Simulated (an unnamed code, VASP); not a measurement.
## Two plane-wave programs on PbO2

```xyz
6
Lattice="5.0302 0.0000 0.0000 0.0000 5.0302 0.0000 0.0000 0.0000 3.4401" Properties=species:S:1:pos:R:3 pbc="T T T"
Pb    0.0000    0.0000    0.0000
Pb    2.5151    2.5151    1.7201
O     1.5467    1.5467    0.0000
O     0.9683    4.0618    1.7201
O     3.4834    3.4834    0.0000
O     4.0618    0.9683    1.7201
```

Alike in both runs: functional PBE; dispersion D3(BJ); k mesh 8 × 8 × 10; occupations gaussian, width 0.1 eV; no spin polarisation.

The unnamed code relaxed the structure, and its values are those at the end. VASP's run is a single point on that final structure, the one shown.

```csv
,VASP,unnamed code
version,VASP 6.6.1,unnamed code
potentials or method,"VASP PAW PBE potentials, release 64 (Pb_d, O)","scalar-relativistic, plane waves, PAW"
plane-wave cutoff (eV),600,420
valence electrons in the cell,52,52
```

```csv
,VASP,unnamed code,unnamed code less VASP
pressure (GPa),0.1,0.0,-0.12
rms of the force components (eV/Å),0.004,0.001,-0.0028
```

Spin-orbit coupling is off throughout.

Cost of the runs:

- unnamed code: 53 s of wall time on 1 thread of an Arm Neoverse V1, started by `dft run input.yaml --threads 1 --pin off --max-ram 3072MiB --backend cpu --events-out ev --progress --plain --runs-dir out`.

Each time is that of a single run on a shared host, so it is rough. The unnamed code's time covers its whole relaxation, of 3 steps. The unnamed code was a development build.
